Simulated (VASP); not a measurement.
# AlAs (R3m) in VASP: further runs

The runs below take AlAs through single point, relaxation of the atoms, with PBE.

Program: VASP 6.6.1. These are calculated values, not measurements. Logs are shortened: lines on timing, memory, paths and dates and some standing lists are left out, and cuts for length are marked.

## 1. The cell of the first run

Symmetry: R3m, No. 160, trigonal system. The conventional cell has a = 4.061 Å, b = 4.061 Å, c = 9.823 Å, α = 90.00°, β = 90.00°, γ = 120.00°. Al (site symmetry 3m) has 4 As at 2.47 to 2.48 Å within 3.3 Å. Within 3.3 Å of As (site symmetry 3m) lie 4 Al at 2.47 to 2.48 Å.

## 2. Single point, PBE (strained cell)

File INCAR:

```
SYSTEM = AlAs
ALGO = Normal
EDIFF = 1E-6
ENCUT = 500
GGA = PE
GGA_COMPAT = .False.
ISIF = 2
ISMEAR = 0
LASPH = .True.
LCHARG = .False.
LREAL = .False.
LWAVE = .False.
NBANDS = 11
NELM = 120
PREC = Accurate
SIGMA = 0.02
```

File KPOINTS:

```
k-points
0
Gamma
  9 9 9
  0 0 0
```

File POSCAR:

```
AlAs
1.0
   -0.0238684012      2.8475002678      2.8475002678
    2.8475002678     -0.0238684012      2.8475002678
    2.8475002678      2.8475002678     -0.0238684012
Al As
1 1
Direct
   -0.0006115861     -0.0006115861     -0.0006115861
    0.2506115861      0.2506115861      0.2506115861
```

Potentials or basis: VASP PAW PBE potentials, release 64 (Al, As).

Started as:

```bash
$ cat potpaw_PBE.64/Al/POTCAR potpaw_PBE.64/As/POTCAR > POTCAR
$ mpirun -np 1 vasp_std > vasp.out
```

OUTCAR:

```text
SYSTEM = AlAs
   EDIFF = 1E-6
   ENCUT = 500
   GGA = PE
   ISIF = 2
   ISMEAR = 0
   LASPH = .True.
   LREAL = .False.
   NELM = 120
   PREC = Accurate

 ion  position               nearest neighbor table
   1  0.999  0.999  0.999-   2 2.47   2 2.48   2 2.48   2 2.48
   2  0.251  0.251  0.251-   1 2.47   1 2.48   1 2.48   1 2.48

  LATTYP: Found a trigonal (rhomboedric) cell.
 ALAT       =     4.0270442325
 COS(alpha) =     0.4916005000

  Lattice vectors:

 A1 = (  -0.0238684012,   2.8475002678,   2.8475002678)
 A2 = (   2.8475002678,  -0.0238684012,   2.8475002678)
 A3 = (   2.8475002678,   2.8475002678,  -0.0238684012)

Analysis of symmetry for initial positions (statically):
=====================================================================
 Subroutine PRICEL returns:
 Original cell was already a primitive cell.

 Routine SETGRP: Setting up the symmetry group for a
 trigonal (rhombohedral) supercell.

 Subroutine GETGRP returns: Found  6 space group operations
 (whereof  6 operations were pure point group operations)
 out of a pool of 12 trial point group operations.

The static configuration has the point symmetry C_3v.

Analysis of symmetry for dynamics (positions and initial velocities):
=====================================================================
 Subroutine PRICEL returns:
 Original cell was already a primitive cell.

 Routine SETGRP: Setting up the symmetry group for a
 trigonal (rhombohedral) supercell.

 Subroutine GETGRP returns: Found  6 space group operations
 (whereof  6 operations were pure point group operations)
 out of a pool of 12 trial point group operations.

The dynamic configuration has the point symmetry C_3v.

 Subroutine INISYM returns: Found  6 space group operations
 (whereof  6 operations are pure point group operations),
 and found     1 'primitive' translations

----------------------------------------------------------------------------------------

                                     Primitive cell

  volume of cell :      46.7571

  direct lattice vectors                    reciprocal lattice vectors
    -0.023868401  2.847500268  2.847500268    -0.173400103  0.174865869  0.174865869
     2.847500268 -0.023868401  2.847500268     0.174865869 -0.173400103  0.174865869
     2.847500268  2.847500268 -0.023868401     0.174865869  0.174865869 -0.173400103

  length of vectors
     4.027044233  4.027044233  4.027044233     0.302032680  0.302032680  0.302032680
[... 88 lines left out ...]
   ISYM   =      2    0-nonsym 1-usesym 2-fastsym
   POTIM  = 0.5000    time-step for ionic-motion
   TEBEG  =    0.0;   TEEND  =   0.0 temperature during run
   PSTRESS=    0.0 pullay stress
   NELECT =       8.0000    total number of electrons
   NUPDOWN=      -1.0000    fix difference up-down
   EMIN   =  10.00;   EMAX   =-10.00  energy-range for DOS
   EFERMI =   0.00;   METHOD = LEGACY
   ISMEAR =     0;   SIGMA  =   0.02  broadening in eV -4-tet -1-fermi 0-gaus
   EFERMI_NEDOS =   21; number of points for ismear=-14 and -15
   IALGO  =     38    algorithm
   IMIX   =      4    mixing-type and parameters
     AMIX     =   0.40;   BMIX     =  1.00
     AMIX_MAG =   1.60;   BMIX_MAG =  1.00
  volume/ion in A,a.u.               =      23.38       157.77
  Fermi-wavevector in a.u.,A,eV,Ry     =   0.908843  1.717464 11.238356  0.825996
  Thomas-Fermi vector in A             =   2.032817
   LORBIT       =      0    0 simple, 1 ext, 2 COOP (PROOUT), +10 PAW based schemes
   GGA     = PE    functional components
   LHFCALC =     F    Hartree Fock is set to
   AEXX    =    0.0000 exact exchange contribution
   IVDW    =     0    specifies the selected vdW correction
   LEPSILON=     F    determine dielectric tensor
   LRPA    =     F    only Hartree local field effects (RPA)
 non-spin polarized calculation
 Gauss-broadening in eV      SIGMA  =   0.02
  energy-cutoff  :      500.00
  volume of cell :       46.76
 maximum number of plane-waves:      1235
 NGX is ok and might be reduce to    30
   NGX = 15   NGY = 15   NGZ = 15

 number of electron       7.9999999 magnetization

 Free energy of the ion-electron system (eV)
  ---------------------------------------------------
  ext. energy  EPLUGINS =         0.00000000
  ---------------------------------------------------
  free energy    TOTEN  =        -9.38694108 eV

  energy without entropy =       -9.38694108  energy(sigma->0) =       -9.38694108

 E-fermi :   3.8070     XC(G=0):  -8.9235

 val. band max:        3.6981877756   @ k =   0.0000   0.0000   0.0000
 cond. band min:       5.1782044566   @ k =   0.4444   0.4444  -0.0000
 fundamental gap:      1.4800166811
 Fermi energy:         3.8070250614

 k-point     1 :       0.0000    0.0000    0.0000
  band No.  band energies     occupation
      1      -8.0635      2.00000
      2       3.6005      2.00000
      3       3.6005      2.00000
      4       3.6982      2.00000
      5       5.4467      0.00000
      6       7.8233      0.00000
      7       7.8233      0.00000
      8       7.9668      0.00000
      9      12.3425      0.00000
     10      12.5857      0.00000
     11      12.5857      0.00000
[... 309 lines left out ...]
 k-point    24 :       0.4444    0.4444   -0.0000
  band No.  band energies     occupation
      1      -6.2814      2.00000
      2      -1.5529      2.00000
      3       1.5221      2.00000
      4       1.6164      2.00000
      5       5.1782      0.00000
      6       6.0046      0.00000
      7      13.3005      0.00000
      8      13.3305      0.00000
      9      14.5388      0.00000
     10      15.9426      0.00000
     11      16.4295      0.00000

 [... further k-points ...]

------------------------ aborting loop because EDIFF is reached ----------------------------------------

  FORCE on cell =-STRESS in cart. coord.  units (eV):
  Direction    XX          YY          ZZ          XY          YZ          ZX
  --------------------------------------------------------------------------------------
  -------------------------------------------------------------------------------------
  Total        0.1470155      0.1470155      0.1470155      0.1251200      0.1251200      0.1251200
  in kB        5.0376271      5.0376271      5.0376271      4.2873566      4.2873566      4.2873566
  external PRESSURE =       5.0376271 kB  Pullay stress =       0.0000000 kB

 VOLUME and BASIS-vectors are now :
 -----------------------------------------------------------------------------
  energy-cutoff  :      500.00
  volume of cell :       46.76
      direct lattice vectors                 reciprocal lattice vectors
    -0.023868401  2.847500268  2.847500268    -0.173400103  0.174865869  0.174865869
     2.847500268 -0.023868401  2.847500268     0.174865869 -0.173400103  0.174865869
     2.847500268  2.847500268 -0.023868401     0.174865869  0.174865869 -0.173400103

 POSITION                                       TOTAL-FORCE (eV/Angst)
 -----------------------------------------------------------------------------------
      5.66766      5.66766      5.66766        -0.000638     -0.000638     -0.000638
      1.42125      1.42125      1.42125         0.000638      0.000638      0.000638
 -----------------------------------------------------------------------------------
    total drift:                                0.000099      0.000099      0.000099

  FREE ENERGIE OF THE ION-ELECTRON SYSTEM (eV)
  ---------------------------------------------------
  free  energy   TOTEN  =        -9.3869410845 eV

  energy  without entropy=       -9.3869410845  energy(sigma->0) =       -9.38694108
```

stdout:

```text
POSCAR found type information on POSCAR AlAs
 POSCAR found :  2 types and       2 ions
 scaLAPACK will be used
 LDA part: xc-table for (Slater+PW92), standard interpolation
 POSCAR, INCAR and KPOINTS ok, starting setup
 FFT: planning ... GRIDC
 FFT: planning ... GRID_SOFT
 FFT: planning ... GRID
 WAVECAR not read
 entering main loop
```

It took 17 s on 1 thread of Intel Xeon 6975P-C (Granite Rapids), shared host; peak memory 0.19 GiB.

What came out:

```yaml
Free_energy: -9.3869 eV
Pressure: 0.5 GPa
Band_gap_on_the_k_mesh: 1.48 eV (least direct gap 1.75 eV)
```

Stress tensor (GPa, compression positive):
```
0.50 0.43 0.43
0.43 0.50 0.43
0.43 0.43 0.50
```

Caveat: the cell differs from its parent crystal (strained cell). A k mesh can miss the band edges.

## 3. Single point, PBE (strained cell)

File INCAR:

```
SYSTEM = AlAs
PREC     = Accurate       ! precision mode
ENCUT    = 500            ! plane-wave cutoff, eV
EDIFF    = 1E-6           ! SCF threshold, eV
ISMEAR   = 0              ! smearing method
SIGMA    = 0.02           ! smearing width, eV
LREAL    = .False.        ! projectors in reciprocal space
LASPH    = .True.         ! aspherical terms in the spheres
NELM     = 120            ! most SCF steps
ALGO     = Normal         ! electronic algorithm
ISIF     = 2              ! what is computed and relaxed
LWAVE    = .False.        ! write WAVECAR
LCHARG   = .True.         ! write CHGCAR
GGA      = PE             ! functional
LELF     = .True.         ! ELF
LVHAR    = .True.       
NBANDS   = 11             ! bands
GGA_COMPAT= .False.
```

File KPOINTS:

```
Automatic mesh
0
Gamma
  9 9 9
  0 0 0
```

File POSCAR:

```
AlAs
1.0
   -0.0228210478      2.8469765911      2.8469765911
    2.8469765911     -0.0228210478      2.8469765911
    2.8469765911      2.8469765911     -0.0228210478
Al As
1 1
Direct
   -0.0005911967     -0.0005911967     -0.0005911967
    0.2505911967      0.2505911967      0.2505911967
```

Potentials or basis: VASP PAW PBE potentials, release 64 (Al, As).

Started as:

```bash
$ cat potpaw_PBE.64/Al/POTCAR potpaw_PBE.64/As/POTCAR > POTCAR
$ mpirun -np 1 vasp_std > vasp.out
```

It took 18 s on 1 thread of Intel Xeon 6975P-C (Granite Rapids), shared host; peak memory 0.19 GiB.

Results (log left out):

* Free energy: -9.3869 eV
* Pressure: 0.6 GPa
* Band gap on the k mesh: 1.48 eV (least direct gap 1.76 eV)

Stress tensor (GPa, compression positive):
```
0.58 0.41 0.41
0.41 0.58 0.41
0.41 0.41 0.58
```

Levels at points of the mesh, in eV from the valence-band top:
| k point | band 2 | band 3 | band 4 | band 5 | band 6 | band 7 |
| --- | --- | --- | --- | --- | --- | --- |
| (0.00, 0.00, 0.00) | -0.09 | -0.09 | 0.00 | 1.76 | 4.13 | 4.13 |

Caveat: the cell differs from its parent crystal (strained cell). A k mesh can miss the band edges.

## 4. Single point, PBE

File INCAR:

```
SYSTEM = AlAs
  ALGO = Normal
  EDIFF = 1E-6
  ENCUT = 500
  GGA = PE
  GGA_COMPAT = .FALSE.
  ISIF = 2
  ISMEAR = 0
  LASPH = .TRUE.
  LCHARG = .FALSE.
  LREAL = .FALSE.
  LWAVE = .FALSE.
  NBANDS = 11
  NELM = 120
  PREC = Accurate
  SIGMA = 0.01
```

File KPOINTS:

```
k-points
0
G
  9 9 9
  0 0 0
```

POSCAR is that of step 3.

Started as:

```bash
$ cat potpaw_PBE.64/Al/POTCAR potpaw_PBE.64/As/POTCAR > POTCAR
$ mpirun -np 1 vasp_std > vasp.out
```

It took 18 s on 1 thread of Intel Xeon 6975P-C (Granite Rapids), shared host; peak memory 0.19 GiB.

Results (log left out):

| Quantity | Value |
| --- | --- |
| Free energy | -9.3869 eV |
| Pressure | 0.6 GPa |
| Band gap on the k mesh | 1.48 eV (least direct gap 1.76 eV) |

Stress tensor (GPa, compression positive):
```
0.58 0.41 0.41
0.41 0.58 0.41
0.41 0.41 0.58
```

Levels at points of the mesh, in eV from the valence-band top:
```
           k point  band 1  band 2  band 3  band 4  band 5  band 6  band 7  band 8
(0.00, 0.00, 0.00)  -11.77   -0.09   -0.09    0.00    1.76    4.13    4.13    4.27
```

## 5. Single point, PBE

File INCAR:

```
ALGO = Normal ; EDIFF = 1E-6
ENCUT = 500 ; GGA = PE
GGA_COMPAT = F ; ISIF = 2
ISMEAR = 0 ; LASPH = T
LCHARG = T ; LELF = T
LREAL = F ; LVHAR = T
LWAVE = F ; NBANDS = 11
NELM = 120 ; PREC = Accurate
SIGMA = 0.01
```

File KPOINTS:

```
k-points
0
Gamma
  9 9 9
```

POSCAR is that of step 4.

Potentials or basis: VASP PAW PBE potentials, release 64 (Al, As).

Started as:

```bash
$ cat potpaw_PBE.64/Al/POTCAR potpaw_PBE.64/As/POTCAR > POTCAR
$ mpirun -np 1 vasp_std > vasp.out
```

OUTCAR:

```text
EDIFF = 1E-6
   ENCUT = 500
   GGA = PE
   ISIF = 2
   ISMEAR = 0
   LASPH = T
   LREAL = F
   NELM = 120
   PREC = Accurate

 ion  position               nearest neighbor table
   1  0.999  0.999  0.999-   2 2.47   2 2.48   2 2.48   2 2.48
   2  0.251  0.251  0.251-   1 2.47   1 2.48   1 2.48   1 2.48

  LATTYP: Found a trigonal (rhomboedric) cell.
 ALAT       =     4.0262975822
 COS(alpha) =     0.4919683056

  Lattice vectors:

 A1 = (  -0.0228210478,   2.8469765911,   2.8469765911)
[... 522 lines left out ...]

------------------------ aborting loop because EDIFF is reached ----------------------------------------

  FORCE on cell =-STRESS in cart. coord.  units (eV):
  Direction    XX          YY          ZZ          XY          YZ          ZX
  --------------------------------------------------------------------------------------
  -------------------------------------------------------------------------------------
  Total        0.1689651      0.1689651      0.1689651      0.1192667      0.1192667      0.1192667
  in kB        5.7960919      5.7960919      5.7960919      4.0912626      4.0912626      4.0912626
  external PRESSURE =       5.7960919 kB  Pullay stress =       0.0000000 kB

 VOLUME and BASIS-vectors are now :
 -----------------------------------------------------------------------------
  energy-cutoff  :      500.00
  volume of cell :       46.71
      direct lattice vectors                 reciprocal lattice vectors
    -0.022821048  2.846976591  2.846976591    -0.173527205  0.174929420  0.174929420
     2.846976591 -0.022821048  2.846976591     0.174929420 -0.173527205  0.174929420
     2.846976591  2.846976591 -0.022821048     0.174929420  0.174929420 -0.173527205

 POSITION                                       TOTAL-FORCE (eV/Angst)
 -----------------------------------------------------------------------------------
      5.66778      5.66778      5.66778        -0.000051     -0.000051     -0.000051
      1.42114      1.42114      1.42114         0.000051      0.000051      0.000051
 -----------------------------------------------------------------------------------
    total drift:                               -0.000005     -0.000005     -0.000005

  FREE ENERGIE OF THE ION-ELECTRON SYSTEM (eV)
  ---------------------------------------------------
  free  energy   TOTEN  =        -9.3869012532 eV

  energy  without entropy=       -9.3869012532  energy(sigma->0) =       -9.38690125
```

Run time: 18 s. Hardware: 1 thread of Intel Xeon 6975P-C (Granite Rapids), shared host; peak memory 0.19 GiB.

Results:

```
Free energy            : -9.3869 eV
Pressure               : 0.6 GPa
Band gap on the k mesh : 1.48 eV (least direct gap 1.76 eV)
```

## 6. Relaxation of the atoms, PBE (strained cell)

File INCAR:

```
PREC = Accurate ; ENCUT = 450
EDIFF = 1E-7 ; ISMEAR = 0
SIGMA = 0.02 ; LREAL = False
LASPH = True ; NELM = 120
ALGO = Normal ; ISIF = 2
LWAVE = False ; LCHARG = False
GGA = PE ; IBRION = 2
NSW = 60 ; EDIFFG = -0.002
GGA_COMPAT = False ; NELMIN = 4
```

File KPOINTS:

```
regular mesh
0
Gamma
  9 9 9
```

File POSCAR:

```
AlAs
1.0
   -0.0238684012      2.8475002678      2.8475002678
    2.8475002678     -0.0238684012      2.8475002678
    2.8475002678      2.8475002678     -0.0238684012
Al As
1 1
Direct
    0.0000000000      0.0000000000      0.0000000000
    0.2500000000      0.2500000000      0.2500000000
```

Potentials or basis: VASP PAW PBE potentials, release 64 (Al, As).

Started as:

```bash
$ cat potpaw_PBE.64/Al/POTCAR potpaw_PBE.64/As/POTCAR > POTCAR
$ mpirun -np 1 vasp_std > vasp.out
```

Run time: 18 s. Hardware: 1 thread of Intel Xeon 6975P-C (Granite Rapids), shared host; peak memory 0.17 GiB.

It converged, with:

```
Free energy               : -9.3868 eV
Energy gained by relaxing : 0.3 meV/atom
Ionic steps               : 3
Pressure after relaxing   : 0.5 GPa
Band gap on the k mesh    : 1.48 eV (least direct gap 1.75 eV)
```

Stress tensor (GPa, compression positive):
```
0.49 0.43 0.43
0.43 0.49 0.43
0.43 0.43 0.49
```

Step by step:
| step | energy change (eV) | largest force (eV/Å) | pressure (GPa) |
| --- | --- | --- | --- |
| 1 | 0.0000 | 0.1111 | 0.51 |
| 2 | -0.0007 | 0.0127 | 0.50 |
| 3 | -0.0007 | 0.0001 | 0.49 |

Final structure:
```cif
data_structure
_symmetry_space_group_name_H-M 'P 1'
_symmetry_Int_Tables_number 1
_cell_length_a 4.0270
_cell_length_b 4.0270
_cell_length_c 4.0270
_cell_angle_alpha 60.554
_cell_angle_beta 60.554
_cell_angle_gamma 60.554
_cell_volume 46.76
loop_
_atom_site_label
_atom_site_type_symbol
_atom_site_fract_x
_atom_site_fract_y
_atom_site_fract_z
_atom_site_occupancy
Al1 Al 0.99938 0.99938 0.99938 1
As1 As 0.25062 0.25062 0.25062 1
```

Levels at points of the mesh, in eV from the valence-band top:
```
           k point  band 2  band 3  band 4  band 5  band 6  band 7
(0.00, 0.00, 0.00)   -0.10   -0.10    0.00    1.75    4.12    4.12
```

Caveat: the cell differs from its parent crystal (strained cell).

(Continued in part 2 of 2.)
